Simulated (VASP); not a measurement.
# Au (Im-3m) in VASP: single point with PBE

Aim: the single point of Au with PBE.

All numbers are computed with VASP 6.6.1; they aren't measurements. Logs are shortened: lines on timing, memory, paths and dates and some standing lists are left out, and cuts for length are marked.

## (1) The cell of the first run

Symmetry: Im-3m, No. 229, cubic system. Conventional cell: a = 3.303 Å, b = 3.303 Å, c = 3.303 Å, α = 90.00°, β = 90.00°, γ = 90.00°. Within 3.8 Å of Au (site symmetry m-3m) lie 14 Au at 2.86 to 3.30 Å.

This isn't the form of Au at room conditions, which is fcc.

## (2) Single point, PBE

File INCAR:

```
PREC = Accurate
ENCUT = 500
EDIFF = 1E-6
ISMEAR = -1
SIGMA = 0.1
LREAL = False
LASPH = True
NELM = 120
ALGO = Normal
ISIF = 2
LWAVE = False
LCHARG = False
GGA = PE
NBANDS = 12
GGA_COMPAT = False
```

File KPOINTS:

```
Automatic mesh
0
Gamma
  18 18 18
```

File POSCAR:

```
Au
1.0
   -1.6514092496      1.6514092496      1.6514092496
    1.6514092496     -1.6514092496      1.6514092496
    1.6514092496      1.6514092496     -1.6514092496
Au
1
Direct
    0.0000000000      0.0000000000      0.0000000000
```

Potentials or basis: VASP PAW PBE potentials, release 64 (Au).

Launch:

```sh
$ cat potpaw_PBE.64/Au/POTCAR > POTCAR
$ mpirun -np 1 vasp_std > vasp.out
```

OUTCAR:

```text
PREC = Accurate
   ENCUT = 500
   EDIFF = 1E-6
   ISMEAR = -1
   LREAL = False
   LASPH = True
   NELM = 120
   ISIF = 2
   GGA = PE

 ion  position               nearest neighbor table
   1  0.000  0.000  0.000-

  LATTYP: Found a body centered cubic cell.
 ALAT       =     3.3028184992

  Lattice vectors:

 A1 = (  -1.6514092496,   1.6514092496,   1.6514092496)
 A2 = (   1.6514092496,  -1.6514092496,   1.6514092496)
 A3 = (   1.6514092496,   1.6514092496,  -1.6514092496)

Analysis of symmetry for initial positions (statically):
=====================================================================
 Subroutine PRICEL returns:
 Original cell was already a primitive cell.

 Routine SETGRP: Setting up the symmetry group for a
 body centered cubic supercell.

 Subroutine GETGRP returns: Found 48 space group operations
 (whereof 48 operations were pure point group operations)
 out of a pool of 48 trial point group operations.

The static configuration has the point symmetry O_h .

Analysis of symmetry for dynamics (positions and initial velocities):
=====================================================================
 Subroutine PRICEL returns:
 Original cell was already a primitive cell.

 Routine SETGRP: Setting up the symmetry group for a
 body centered cubic supercell.

 Subroutine GETGRP returns: Found 48 space group operations
 (whereof 48 operations were pure point group operations)
 out of a pool of 48 trial point group operations.

The dynamic configuration has the point symmetry O_h .

 Subroutine INISYM returns: Found 48 space group operations
 (whereof 48 operations are pure point group operations),
 and found     1 'primitive' translations

----------------------------------------------------------------------------------------

                                     Primitive cell

  volume of cell :      18.0146

  direct lattice vectors                    reciprocal lattice vectors
    -1.651409250  1.651409250  1.651409250     0.000000000  0.302771709  0.302771709
     1.651409250 -1.651409250  1.651409250     0.302771709  0.000000000  0.302771709
     1.651409250  1.651409250 -1.651409250     0.302771709  0.302771709  0.000000000

  length of vectors
     2.860324724  2.860324724  2.860324724     0.428183857  0.428183857  0.428183857

  position of ions in fractional coordinates (direct lattice)
     0.000000000  0.000000000  0.000000000

  ion indices of the primitive-cell ions
   primitive index   ion index
                 1           1

----------------------------------------------------------------------------------------

 KPOINTS: Automatic mesh

Automatic generation of k-mesh.
 Grid dimensions read from file:
 generate k-points for:   18   18   18

 Generating k-lattice:

  Cartesian coordinates                     Fractional coordinates (reciprocal lattice)
     0.000000000  0.016820650  0.016820650     0.055555556  0.000000000  0.000000000
     0.016820650  0.000000000  0.016820650     0.000000000  0.055555556  0.000000000
     0.016820650  0.016820650  0.000000000     0.000000000  0.000000000  0.055555556

  Length of vectors
     0.023787992  0.023787992  0.023787992

  Shift w.r.t. Gamma in fractional coordinates (k-lattice)
     0.000000000  0.000000000  0.000000000

 Subroutine IBZKPT returns following result:
 ===========================================

 Found    195 irreducible k-points:

 Following reciprocal coordinates:
            Coordinates               Weight
  0.000000  0.000000  0.000000      1.000000
  0.055556  0.000000  0.000000     12.000000
  0.111111  0.000000  0.000000     12.000000
  0.166667  0.000000  0.000000     12.000000
  0.222222  0.000000  0.000000     12.000000
  0.277778  0.000000  0.000000     12.000000
[... 16 lines left out ...]
  0.333333  0.111111  0.000000     48.000000
  0.388889  0.111111 -0.000000     48.000000
 [... further k-points ...]
   k-points           NKPTS =    195   k-points in BZ     NKDIM =    195   number of bands    NBANDS=     12
   number of dos      NEDOS =    301   number of ions     NIONS =      1
   total plane-waves  NPLWV =  13824
   dimension x,y,z NGX =    24 NGY =   24 NGZ =   24
   dimension x,y,z NGXF=    48 NGYF=   48 NGZF=   48
   ions per type =               1
   NGX,Y,Z   is equivalent  to a cutoff of  13.95, 13.95, 13.95 a.u.
   NGXF,Y,Z  is equivalent  to a cutoff of  27.90, 27.90, 27.90 a.u.
 SYSTEM =  unknown system
   PREC   = accura    normal or accurate (medium, high low for compatibility)
   ISTART =      0    job   : 0-new  1-cont  2-samecut
   ICHARG =      2    charge: 1-file 2-atom 10-const
   ISPIN  =      1    spin polarized calculation?
   LNONCOLLINEAR =      F non collinear calculations
   LSORBIT =      F    spin-orbit coupling
   LASPH  =      T    aspherical Exc in radial PAW
   ENCUT  =  500.0 eV  36.75 Ry    6.06 a.u.   5.22  5.22  5.22*2*pi/ulx,y,z
   NELM   =    120;   NELMIN=  2; NELMDL= -5     # of ELM steps
   EDIFF  = 0.1E-05   stopping-criterion for ELM
   LREAL  =      F    real-space projection
   EDIFFG = 0.1E-04   stopping-criterion for IOM
   NSW    =      0    number of steps for IOM
   IBRION =     -1    ionic relax: 0-MD 1-quasi-New 2-CG
   NFREE  =      0    steps in history (QN), initial steepest desc. (CG)
   ISIF   =      2    stress and relaxation
   ISYM   =      2    0-nonsym 1-usesym 2-fastsym
   POTIM  = 0.5000    time-step for ionic-motion
   TEBEG  =    0.0;   TEEND  =   0.0 temperature during run
   PSTRESS=    0.0 pullay stress
   NELECT =      11.0000    total number of electrons
   NUPDOWN=      -1.0000    fix difference up-down
   EMIN   =  10.00;   EMAX   =-10.00  energy-range for DOS
   EFERMI =   0.00;   METHOD = LEGACY
   ISMEAR =    -1;   SIGMA  =   0.10  broadening in eV -4-tet -1-fermi 0-gaus
   EFERMI_NEDOS =   21; number of points for ismear=-14 and -15
   IALGO  =     38    algorithm
   IMIX   =      4    mixing-type and parameters
     AMIX     =   0.40;   BMIX     =  1.00
     AMIX_MAG =   1.60;   BMIX_MAG =  1.00
  volume/ion in A,a.u.               =      18.01       121.57
  Fermi-wavevector in a.u.,A,eV,Ry     =   1.388879  2.624600 26.245425  1.928984
  Thomas-Fermi vector in A             =   2.512963
   LORBIT       =      0    0 simple, 1 ext, 2 COOP (PROOUT), +10 PAW based schemes
   GGA     = PE    functional components
   LHFCALC =     F    Hartree Fock is set to
   AEXX    =    0.0000 exact exchange contribution
   IVDW    =     0    specifies the selected vdW correction
   LEPSILON=     F    determine dielectric tensor
   LRPA    =     F    only Hartree local field effects (RPA)
 non-spin polarized calculation
  energy-cutoff  :      500.00
  volume of cell :       18.01
 maximum number of plane-waves:       470
 NGX is ok and might be reduce to    24

 number of electron      10.9999999 magnetization

 Free energy of the ion-electron system (eV)
  ---------------------------------------------------
  ext. energy  EPLUGINS =         0.00000000
  ---------------------------------------------------
  free energy    TOTEN  =        -3.20498946 eV

  energy without entropy =       -3.19554772  energy(sigma->0) =       -3.20026859

 E-fermi :   8.6149     XC(G=0): -12.3889

 val. band max:        8.5964922473   @ k =   0.3889   0.0556   0.0556
 cond. band min:       8.7159494394   @ k =  -0.3333   0.3333   0.3333
 fundamental gap:      0.1194571920
 Fermi energy:         8.6149297861

 k-point     1 :       0.0000    0.0000    0.0000
  band No.  band energies     occupation
      1      -0.6962      2.00000
      2       3.9999      2.00000
      3       3.9999      2.00000
      4       3.9999      2.00000
      5       5.7679      2.00000
      6       5.7679      2.00000
      7      25.0830      0.00000
      8      25.0830      0.00000
      9      25.0830      0.00000
     10      31.9236      0.00000
     11      31.9236      0.00000
     12      31.9236      0.00000

 k-point     2 :       0.0556    0.0000    0.0000
  band No.  band energies     occupation
      1      -0.5875      2.00000
      2       3.9668      2.00000
      3       4.0035      2.00000
      4       4.0743      2.00000
      5       5.7280      2.00000
      6       5.7703      2.00000
      7      25.0519      0.00000
      8      25.1075      0.00000
      9      25.2169      0.00000
     10      30.7019      0.00000
     11      30.7161      0.00000
     12      31.5185      0.00000

 k-point     3 :       0.1111    0.0000    0.0000
  band No.  band energies     occupation
      1      -0.2694      2.00000
      2       3.8725      2.00000
      3       4.0109      2.00000
      4       4.2931      2.00000
      5       5.6296      2.00000
      6       5.7778      2.00000
      7      24.7383      0.00000
      8      25.0711      0.00000
      9      25.6071      0.00000
     10      29.0188      0.00000
     11      29.4945      0.00000
     12      30.4424      0.00000
[... 286 lines left out ...]
 k-point    23 :       0.3333    0.1111    0.0000
  band No.  band energies     occupation
      1       2.0863      2.00000
      2       3.1854      2.00000
      3       5.0015      2.00000
      4       5.6081      2.00000
      5       6.0858      2.00000
      6       7.7289      1.99972
      7      14.7223      0.00000
      8      20.6285      0.00000
      9      22.3948      0.00000
     10      28.8136      0.00000
     11      31.1005      0.00000
     12      31.4149      0.00000

 k-point    24 :       0.3889    0.1111   -0.0000
  band No.  band energies     occupation
      1       2.0742      2.00000
      2       3.1124      2.00000
      3       5.3744      2.00000
      4       5.6476      2.00000
      5       6.3757      2.00000
      6       8.7646      0.36581
      7      12.8214      0.00000
      8      20.1703      0.00000
      9      21.8788      0.00000
     10      29.3318      0.00000
     11      31.1236      0.00000
     12      31.2756      0.00000

 [... further k-points ...]

------------------------ aborting loop because EDIFF is reached ----------------------------------------

  FORCE on cell =-STRESS in cart. coord.  units (eV):
  Direction    XX          YY          ZZ          XY          YZ          ZX
  --------------------------------------------------------------------------------------
  -------------------------------------------------------------------------------------
  Total       -0.0249599     -0.0249599     -0.0249599      0.0000000      0.0000000     -0.0000000
  in kB       -2.2198793     -2.2198793     -2.2198793      0.0000000      0.0000000     -0.0000000
  external PRESSURE =      -2.2198793 kB  Pullay stress =       0.0000000 kB

 VOLUME and BASIS-vectors are now :
 -----------------------------------------------------------------------------
  energy-cutoff  :      500.00
  volume of cell :       18.01
      direct lattice vectors                 reciprocal lattice vectors
    -1.651409250  1.651409250  1.651409250     0.000000000  0.302771709  0.302771709
     1.651409250 -1.651409250  1.651409250     0.302771709  0.000000000  0.302771709
     1.651409250  1.651409250 -1.651409250     0.302771709  0.302771709  0.000000000

 POSITION                                       TOTAL-FORCE (eV/Angst)
 -----------------------------------------------------------------------------------
      0.00000      0.00000      0.00000         0.000000      0.000000      0.000000
 -----------------------------------------------------------------------------------
    total drift:                                0.000000      0.000000      0.000000

  FREE ENERGIE OF THE ION-ELECTRON SYSTEM (eV)
  ---------------------------------------------------
  free  energy   TOTEN  =        -3.2049894635 eV

  energy  without entropy=       -3.1955477210  energy(sigma->0) =       -3.20026859
```

It took 21 s on 1 thread of Intel Xeon 8481C, shared host; peak memory 0.17 GiB.

What came out:

```
Free energy            : -3.2050 eV
Pressure               : -0.2 GPa
Band gap on the k mesh : zero (an odd number of electrons rules out a gap without spin polarisation)
```

Caveat: spin-orbit coupling is left out, which moves the levels of the heavy elements.

The gap in the log of VASP goes by the Fermi energy; the results here count the filled bands.